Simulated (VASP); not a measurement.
# Au (Fm-3m) in VASP: relaxation of volume and atoms at fixed shape with PBEsol

Aim: the relaxation of volume and atoms at fixed shape of Au with PBEsol.

All numbers are computed with VASP 6.6.1; they aren't measurements. Logs are shortened: lines on timing, memory, paths and dates and some standing lists are left out, and cuts for length are marked.

## (1) The cell of the first run

It takes space group Fm-3m (No. 225, cubic). Conventional cell: a = 4.070 Å, b = 4.070 Å, c = 4.070 Å, α = 90.00°, β = 90.00°, γ = 90.00°. Au (site symmetry m-3m) has 12 Au at 2.88 Å within 3.8 Å.

## (2) Relaxation of volume and atoms at fixed shape, PBEsol

INCAR reads:

```
PREC     = Accurate       # precision mode
ENCUT    = 500            # plane-wave cutoff, eV
EDIFF    = 1E-7           # SCF threshold, eV
ISMEAR   = -1             # smearing method
SIGMA    = 0.1            # smearing width, eV
LREAL    = F              # projectors in reciprocal space
LASPH    = T              # aspherical terms in the spheres
NELM     = 120            # most SCF steps
ALGO     = Normal         # electronic algorithm
ISIF     = 8              # what is computed and relaxed
LWAVE    = F              # write WAVECAR
LCHARG   = F              # write CHGCAR
GGA      = PS             # functional
IBRION   = 2              # ionic algorithm
NSW      = 80             # ionic steps
EDIFFG   = -0.02          # ionic threshold
GGA_COMPAT= F            
NELMIN   = 4
```

KPOINTS reads:

```
regular mesh
0
Gamma
  18 18 18
```

POSCAR reads:

```
Au
1.0
    0.0000000000      2.0350000000      2.0350000000
    2.0350000000      0.0000000000      2.0350000000
    2.0350000000      2.0350000000      0.0000000000
Au
1
Direct
    0.0000000000      0.0000000000      0.0000000000
```

Potentials or basis: VASP PAW PBE potentials, release 64 (Au).

The run is started by

```bash
$ cat potpaw_PBE.64/Au/POTCAR > POTCAR
$ mpirun -np 1 vasp_std > vasp.out
```

OUTCAR:

```text
PREC = Accurate
   ENCUT = 500
   EDIFF = 1E-7
   ISMEAR = -1
   LREAL = F
   LASPH = T
   NELM = 120
   ISIF = 8
   GGA = PS
   IBRION = 2
   NSW = 80
   EDIFFG = -0.02
   NELMIN = 4

 ion  position               nearest neighbor table
   1  0.000  0.000  0.000-

  LATTYP: Found a face centered cubic cell.
 ALAT       =     4.0700000000

  Lattice vectors:

 A1 = (   0.0000000000,   2.0350000000,   2.0350000000)
 A2 = (   2.0350000000,   0.0000000000,   2.0350000000)
 A3 = (   2.0350000000,   2.0350000000,   0.0000000000)

Analysis of symmetry for initial positions (statically):
=====================================================================
 Subroutine PRICEL returns:
 Original cell was already a primitive cell.

 Routine SETGRP: Setting up the symmetry group for a
 face centered cubic supercell.

 Subroutine GETGRP returns: Found 48 space group operations
 (whereof 48 operations were pure point group operations)
 out of a pool of 48 trial point group operations.

The static configuration has the point symmetry O_h .

Analysis of symmetry for dynamics (positions and initial velocities):
=====================================================================
 Subroutine PRICEL returns:
 Original cell was already a primitive cell.

 Routine SETGRP: Setting up the symmetry group for a
 face centered cubic supercell.

 Subroutine GETGRP returns: Found 48 space group operations
 (whereof 48 operations were pure point group operations)
 out of a pool of 48 trial point group operations.

The dynamic configuration has the point symmetry O_h .

 Subroutine INISYM returns: Found 48 space group operations
 (whereof 48 operations are pure point group operations),
 and found     1 'primitive' translations

----------------------------------------------------------------------------------------

                                     Primitive cell

  volume of cell :      16.8548

  direct lattice vectors                    reciprocal lattice vectors
     0.000000000  2.035000000  2.035000000    -0.245700246  0.245700246  0.245700246
     2.035000000  0.000000000  2.035000000     0.245700246 -0.245700246  0.245700246
     2.035000000  2.035000000  0.000000000     0.245700246  0.245700246 -0.245700246

  length of vectors
     2.877924599  2.877924599  2.877924599     0.425565309  0.425565309  0.425565309

  position of ions in fractional coordinates (direct lattice)
     0.000000000  0.000000000  0.000000000

  ion indices of the primitive-cell ions
   primitive index   ion index
                 1           1

----------------------------------------------------------------------------------------

 KPOINTS: regular mesh

Automatic generation of k-mesh.
 Grid dimensions read from file:
 generate k-points for:   18   18   18

 Generating k-lattice:

  Cartesian coordinates                     Fractional coordinates (reciprocal lattice)
    -0.013650014  0.013650014  0.013650014     0.055555556  0.000000000  0.000000000
     0.013650014 -0.013650014  0.013650014     0.000000000  0.055555556  0.000000000
     0.013650014  0.013650014 -0.013650014     0.000000000  0.000000000  0.055555556

  Length of vectors
     0.023642517  0.023642517  0.023642517

  Shift w.r.t. Gamma in fractional coordinates (k-lattice)
     0.000000000  0.000000000  0.000000000

 Subroutine IBZKPT returns following result:
 ===========================================

 Found    195 irreducible k-points:

 Following reciprocal coordinates:
            Coordinates               Weight
  0.000000  0.000000  0.000000      1.000000
  0.055556  0.000000  0.000000      8.000000
  0.111111  0.000000  0.000000      8.000000
  0.166667  0.000000  0.000000      8.000000
  0.222222  0.000000  0.000000      8.000000
  0.277778  0.000000  0.000000      8.000000
[... 16 lines left out ...]
 -0.277778  0.055556  0.000000     24.000000
 -0.222222  0.055556  0.000000     24.000000
 [... further k-points ...]
   k-points           NKPTS =    195   k-points in BZ     NKDIM =    195   number of bands    NBANDS=      9
   number of dos      NEDOS =    301   number of ions     NIONS =      1
   total plane-waves  NPLWV =  13824
   dimension x,y,z NGX =    24 NGY =   24 NGZ =   24
   dimension x,y,z NGXF=    48 NGYF=   48 NGZF=   48
   ions per type =               1
   NGX,Y,Z   is equivalent  to a cutoff of  13.86, 13.86, 13.86 a.u.
   NGXF,Y,Z  is equivalent  to a cutoff of  27.73, 27.73, 27.73 a.u.
 SYSTEM =  unknown system
   PREC   = accura    normal or accurate (medium, high low for compatibility)
   ISTART =      0    job   : 0-new  1-cont  2-samecut
   ICHARG =      2    charge: 1-file 2-atom 10-const
   ISPIN  =      1    spin polarized calculation?
   LNONCOLLINEAR =      F non collinear calculations
   LSORBIT =      F    spin-orbit coupling
   LASPH  =      T    aspherical Exc in radial PAW
   ENCUT  =  500.0 eV  36.75 Ry    6.06 a.u.   5.25  5.25  5.25*2*pi/ulx,y,z
   NELM   =    120;   NELMIN=  4; NELMDL= -5     # of ELM steps
   EDIFF  = 0.1E-06   stopping-criterion for ELM
   LREAL  =      F    real-space projection
   EDIFFG = -.2E-01   stopping-criterion for IOM
   NSW    =     80    number of steps for IOM
   IBRION =      2    ionic relax: 0-MD 1-quasi-New 2-CG
   NFREE  =      1    steps in history (QN), initial steepest desc. (CG)
   ISIF   =      8    stress and relaxation
   ISYM   =      2    0-nonsym 1-usesym 2-fastsym
   POTIM  = 0.5000    time-step for ionic-motion
   TEBEG  =    0.0;   TEEND  =   0.0 temperature during run
   PSTRESS=    0.0 pullay stress
   NELECT =      11.0000    total number of electrons
   NUPDOWN=      -1.0000    fix difference up-down
   EMIN   =  10.00;   EMAX   =-10.00  energy-range for DOS
   EFERMI =   0.00;   METHOD = LEGACY
   ISMEAR =    -1;   SIGMA  =   0.10  broadening in eV -4-tet -1-fermi 0-gaus
   EFERMI_NEDOS =   21; number of points for ismear=-14 and -15
   IALGO  =     38    algorithm
   IMIX   =      4    mixing-type and parameters
     AMIX     =   0.40;   BMIX     =  1.00
     AMIX_MAG =   1.60;   BMIX_MAG =  1.00
  volume/ion in A,a.u.               =      16.85       113.74
  Fermi-wavevector in a.u.,A,eV,Ry     =   1.420032  2.683470 27.436005  2.016489
  Thomas-Fermi vector in A             =   2.540990
   LORBIT       =      0    0 simple, 1 ext, 2 COOP (PROOUT), +10 PAW based schemes
   GGA     = PS    functional components
   LHFCALC =     F    Hartree Fock is set to
   AEXX    =    0.0000 exact exchange contribution
   IVDW    =     0    specifies the selected vdW correction
   LEPSILON=     F    determine dielectric tensor
   LRPA    =     F    only Hartree local field effects (RPA)
 conjugate gradient relaxation of ions
 non-spin polarized calculation
  energy-cutoff  :      500.00
  volume of cell :       16.85
 maximum number of plane-waves:       444
 NGX is ok and might be reduce to    24

--------------------------------------- Ionic step        1  -------------------------------------------

 number of electron      10.9999999 magnetization

 Free energy of the ion-electron system (eV)
  ---------------------------------------------------
  ext. energy  EPLUGINS =         0.00000000
  ---------------------------------------------------
  free energy    TOTEN  =        -3.92818465 eV

  energy without entropy =       -3.91904867  energy(sigma->0) =       -3.92361666

------------------------ aborting loop because EDIFF is reached ----------------------------------------

  FORCE on cell =-STRESS in cart. coord.  units (eV):
  Direction    XX          YY          ZZ          XY          YZ          ZX
  --------------------------------------------------------------------------------------
  -------------------------------------------------------------------------------------
  Total        0.1559876      0.1559876      0.1559876     -0.0000000      0.0000000      0.0000000
  in kB       14.8278235     14.8278235     14.8278235     -0.0000000      0.0000000      0.0000000
  external PRESSURE =      14.8278235 kB  Pullay stress =       0.0000000 kB
[... 55 lines left out ...]
  energy  without entropy=       -3.9179085520  energy(sigma->0) =       -3.92243905

--------------------------------------- Ionic step        3  -------------------------------------------

 number of electron      11.0000000 magnetization

 Free energy of the ion-electron system (eV)
  ---------------------------------------------------
  ext. energy  EPLUGINS =         0.00000000
  ---------------------------------------------------
  free energy    TOTEN  =        -3.92882229 eV

  energy without entropy =       -3.91971798  energy(sigma->0) =       -3.92427014

 E-fermi :   9.3120     XC(G=0): -12.9012

 val. band max:        9.2992575326   @ k =   0.5000   0.2778   0.1111
 cond. band min:       9.3453644267   @ k =   0.4444   0.4444   0.0000
 fundamental gap:      0.0461068941
 Fermi energy:         9.3119789034

 k-point     1 :       0.0000    0.0000    0.0000
  band No.  band energies     occupation
      1      -0.6259      2.00000
      2       4.6304      2.00000
      3       4.6304      2.00000
      4       4.6304      2.00000
      5       6.1677      2.00000
      6       6.1677      2.00000
      7      23.8206      0.00000
      8      27.8309      0.00000
      9      27.8309      0.00000
[... 265 lines left out ...]
 k-point    24 :      -0.2222    0.0556    0.0000
  band No.  band energies     occupation
      1       1.1805      2.00000
      2       4.3516      2.00000
      3       4.9379      2.00000
      4       4.9772      2.00000
      5       6.0691      2.00000
      6       6.5554      2.00000
      7      20.8893      0.00000
      8      24.9143      0.00000
      9      27.8596      0.00000

 [... further k-points ...]

------------------------ aborting loop because EDIFF is reached ----------------------------------------

  FORCE on cell =-STRESS in cart. coord.  units (eV):
  Direction    XX          YY          ZZ          XY          YZ          ZX
  --------------------------------------------------------------------------------------
  -------------------------------------------------------------------------------------
  Total        0.0000599      0.0000599      0.0000599      0.0000000      0.0000000      0.0000000
  in kB        0.0056512      0.0056512      0.0056512      0.0000000      0.0000000      0.0000000
  external PRESSURE =       0.0056512 kB  Pullay stress =       0.0000000 kB
[... 16 lines left out ...]
  FREE ENERGIE OF THE ION-ELECTRON SYSTEM (eV)
  ---------------------------------------------------
  free  energy   TOTEN  =        -3.9288222906 eV

  energy  without entropy=       -3.9197179841  energy(sigma->0) =       -3.92427014

 reached required accuracy - stopping structural energy minimisation
```

Wall time 50 s (1 thread of Intel Xeon 8481C, shared host); peak memory 0.17 GiB.

What came out:

| Item | Value |
| --- | --- |
| Free energy | -3.9288 eV |
| Relaxed volume | 16.99 Å³/atom |
| Relaxed cell | a = 2.886 Å, b = 2.886 Å, c = 2.886 Å, α = 60.00°, β = 60.00°, γ = 60.00° |
| Space group after relaxing (to 0.1 Å) | Fm-3m (No. 225) |
| Energy gained by relaxing | 0.6 meV/atom |
| Ionic steps | 3 |
| Pressure after relaxing | 0.0 GPa |
| Band gap on the k mesh | zero (an odd number of electrons rules out a gap without spin polarisation) |

The path:
```tsv
step	energy change (eV)	largest force (eV/Å)	pressure (GPa)	volume (Å³)
1	0.0000	0.0000	1.48	16.85
2	0.0012	0.0000	-2.39	17.24
3	-0.0006	0.0000	0.00	16.99
```

Final structure:
```
CELL_PARAMETERS angstrom
0.00000 2.04062 2.04062
2.04062 0.00000 2.04062
2.04062 2.04062 0.00000
ATOMIC_POSITIONS crystal
Au 0.00000 0.00000 0.00000
```

Caveat: the PAW data sets were made with another functional, which shifts forces and pressure a little; spin-orbit coupling is left out, which moves the levels of the heavy elements.

The gap in the log of VASP goes by the Fermi energy; the results here count the filled bands.